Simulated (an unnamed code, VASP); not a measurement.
**Ga4SbN3: VASP beside the unnamed code**

The input POSCAR:

```
Ga4SbN3
1.0
    3.1926489756      0.0000000000      0.0000000000
    0.0000000000      7.5628444975      0.0000000000
    0.0000000000      0.0000000000      4.8292886814
N Ga Sb
3 4 1
Direct
    0.0000000000      0.2020023963      0.0141098514
    0.5000000000      0.0000000000      0.5136913440
    0.0000000000      0.7979976037      0.0141098514
    0.5000000000      0.1895275776      0.7891424193
    0.0000000000      0.0000000000      0.2757381200
    0.5000000000      0.8104724224      0.7891424193
    0.0000000000      0.5000000000      0.0692195256
    0.5000000000      0.5000000000      0.5348464690
```

The input INCAR.step1:

```
PREC = Accurate ; ENCUT = 660
ISMEAR = -1 ; SIGMA = 0.02
LREAL = False ; LASPH = True
NELM = 120 ; NBANDS = 46
GGA = PE ; ALGO = Normal
EDIFF = 1E-5 ; LWAVE = True
LCHARG = False ; GGA_COMPAT = False
```

Contents of INCAR.step2:

```
PREC = Accurate ; ENCUT = 660
EDIFF = 1E-6 ; ISMEAR = -1
SIGMA = 0.02 ; LREAL = False
LASPH = True ; NELM = 120
ALGO = Normal ; ISIF = 2
LWAVE = False ; LCHARG = False
METAGGA = R2SCAN ; LMIXTAU = True
NBANDS = 46 ; ISTART = 1
GGA_COMPAT = False
```

The input KPOINTS:

```
regular mesh
0
Gamma
  8 4 6
```

Input for the unnamed code:

```yaml
crystal:
  lattice:
    - [3.1926489756, 0.0, 0.0]
    - [0.0, 7.5628444975, 0.0]
    - [0.0, 0.0, 4.8292886814]
  atoms:
    - { symbol: "N", position: [0.0, 0.2020023963, 0.0141098514] }
    - { symbol: Ga, position: [0.5, 0.1895275776, 0.7891424193] }
    - { symbol: "N", position: [0.5, 0.0, 0.513691344] }
    - { symbol: Ga, position: [0.0, 0.0, 0.27573812] }
    - { symbol: "N", position: [0.0, 0.7979976037, 0.0141098514] }
    - { symbol: Ga, position: [0.5, 0.8104724224, 0.7891424193] }
    - { symbol: Sb, position: [0.5, 0.5, 0.534846469] }
    - { symbol: Ga, position: [0.0, 0.5, 0.0692195256] }
kpoints:
  mp_grid: { grid: [8, 4, 6] }
  band_path:
    path:
      - [0.0, 0.0, 0.0]
      - [0.5, 0.0, 0.0]
      - [0.5, 0.5, 0.0]
      - [0.0, 0.5, 0.0]
      - [0.0, 0.0, 0.5]
      - [0.5, 0.0, 0.5]
      - [0.5, 0.5, 0.5]
      - [0.0, 0.5, 0.5]
      - [0.05, 0.5, 0.5]
      - [0.0, 0.5, 0.45]
    npoints: 1
hamiltonian:
  xc: r2scan
scf:
  occupations: { method: fermi_dirac, width: 0.02 }
  n_extra_bands: 6
output:
  forces: true
  stress: true
  eigenvalues: true
```

Alike in both runs: task single point; functional r2SCAN; k mesh 8 × 4 × 6; occupations fermi-dirac, width 0.02 eV; no spin polarisation.

|  | VASP | unnamed code |
| --- | --- | --- |
| version | VASP 6.6.1 | unnamed code |
| potentials or method | VASP PAW PBE potentials, release 64 (N, Ga_d, Sb) | plane waves, PAW |
| plane-wave cutoff (eV) | 660 | 500 |
| valence electrons in the cell | 72 | 82 |

```tsv
	VASP	unnamed code	unnamed code less VASP
pressure (GPa)	0.6	0.0	-0.58
rms of the force components (eV/Å)	0.023	0.002	-0.0205
```

VASP's potentials were made for PBE, not for r2SCAN. With one functional, cell and mesh, what is left measures potentials, basis and numerics. VASP's potentials hold 72 valence electrons a cell and the unnamed code's 82, so a difference there can come from the potentials and not from the codes.

Neither program's run includes spin-orbit coupling.

How long it took:

- unnamed code: 7.4 s of wall time on 4 threads of an AMD EPYC 9R45 (Zen 5), started by `dft run input.yaml --threads 4 --pin off --max-ram 6451MiB --backend cpu --events-out ev --progress --plain --runs-dir out`.

Each run was timed once on a shared host, so it is rough. A time includes anything else that the run computed. The unnamed code was a development build. These times show the scale of the cost.
